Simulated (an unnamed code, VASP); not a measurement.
## PbS in VASP and in the unnamed code

```xyz
2
Lattice="0.0000 2.9872 2.9872 2.9872 0.0000 2.9872 2.9872 2.9872 0.0000" Properties=species:S:1:pos:R:3 pbc="T T T"
Pb    0.0000    0.0000    0.0000
S     2.9872    2.9872    2.9872
```

Alike in both runs: task single point; functional PBE; k mesh 8 × 8 × 8; no spin polarisation.

```csv
,VASP,unnamed code
version,VASP 6.6.1,unnamed code
potentials or method,"VASP PAW PBE potentials, release 64 (Pb_d, S)","plane waves, PAW"
plane-wave cutoff (eV),500,420
occupations,"gaussian, width 0.01 eV",fixed
valence electrons in the cell,20,20
```

```tsv
	VASP	unnamed code	unnamed code less VASP
gap on the k mesh at the Fermi level (eV)	0.44	0.43	-0.007
pressure (GPa)	0.9	0.9	+0.08
```

Spin-orbit coupling is off throughout.

Cost of the runs:

- unnamed code: 3.3 s of wall time on 2 threads of an Intel Xeon at 2.5 GHz (Skylake/Cascade Lake), started by `dft run input.yaml --threads 2 --pin off --max-ram 3686MiB --backend cpu --events-out ev --progress --plain --runs-dir out`.

Each time is that of a single run on a host shared with other jobs, which can slow it. A time includes anything else that the run computed. The unnamed code was a development build.
